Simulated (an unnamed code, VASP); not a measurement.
One calculation of Y, two programs

File INCAR:

```
  PREC = Accurate
  ENCUT = 520
  EDIFF = 1E-6
  ISMEAR = 1
  SIGMA = 0.6
  LREAL = F
  LASPH = T
  NELM = 60
  ALGO = Normal
  ISIF = 2
  LWAVE = F
  LCHARG = F
  GGA = CA
  NBANDS = 18
```

Contents of KPOINTS:

```
regular mesh
0
Gamma
  10 10 6
```

The input POSCAR:

```
Y
1.0
    3.5392700426      0.0000000000      0.0000000000
   -1.7696350213      3.0650977678      0.0000000000
    0.0000000000      0.0000000000      5.5248319794
Y
2
Direct
    0.3333333333      0.6666666667      0.2500000000
    0.6666666667      0.3333333333      0.7500000000
```

Input for the unnamed code:

```yaml
crystal:
  lattice:
    - [3.5392700426, 0.0, 0.0]
    - [-1.7696350213, 3.0650977678, 0.0]
    - [0.0, 0.0, 5.5248319794]
  atoms:
    - { symbol: "Y", position: [0.3333333333, 0.6666666667, 0.25] }
    - { symbol: "Y", position: [0.6666666667, 0.3333333333, 0.75] }
hamiltonian:
  xc: lda
  pseudopotentials:
    kind: paw
    paw:
      "Y": "pseudopotentials/Y.paw"
basis:
  ecutwfc: 420
  fft_grid_basis: typed
kpoints:
  mp_grid: { grid: [10, 10, 6], shift: [0, 0, 0] }
magnetization:
  spin_polarized: false
scf:
  occupations: { method: methfessel_paxton, width: 0.6 }
  lower_state_search: "off"
output:
  stress: true
```

Alike in both runs: task single point; functional LDA; k mesh 10 × 10 × 6; occupations methfessel-paxton of order 1, width 0.6 eV; no spin polarisation.

```csv
,VASP,unnamed code
version,VASP 6.6.1,unnamed code
potentials or method,"VASP PAW LDA potentials, release 64 (Y_sv)","plane waves (420 eV) with PAW, scalar-relativistic"
plane-wave cutoff (eV),520,420
valence electrons in the cell,22,22
```

```tsv
	VASP	unnamed code	unnamed code less VASP
pressure (GPa)	-0.2	0.0	+0.13
traceless stress, the component that is largest in VASP (GPa)	0.17	0.15	-0.013
```

The unnamed code warns that its potentials were made for another functional, while VASP's fit it. LDA's correlation is that of Perdew and Zunger in VASP and of Perdew and Wang (1992) in the unnamed code.

Run times:

- unnamed code: 1.2 s of wall time on 2 threads of an Intel Xeon Platinum 8259CL (Skylake/Cascade Lake), started by `dft run input.yaml --threads 2 --pin off --max-ram 5120MiB --backend cpu --events-out ev --progress --plain --runs-dir out`.

Each time is that of a single run on a shared host, so it is rough. A time includes anything else that the run computed. The unnamed code was a development build. These times show the scale of the cost.
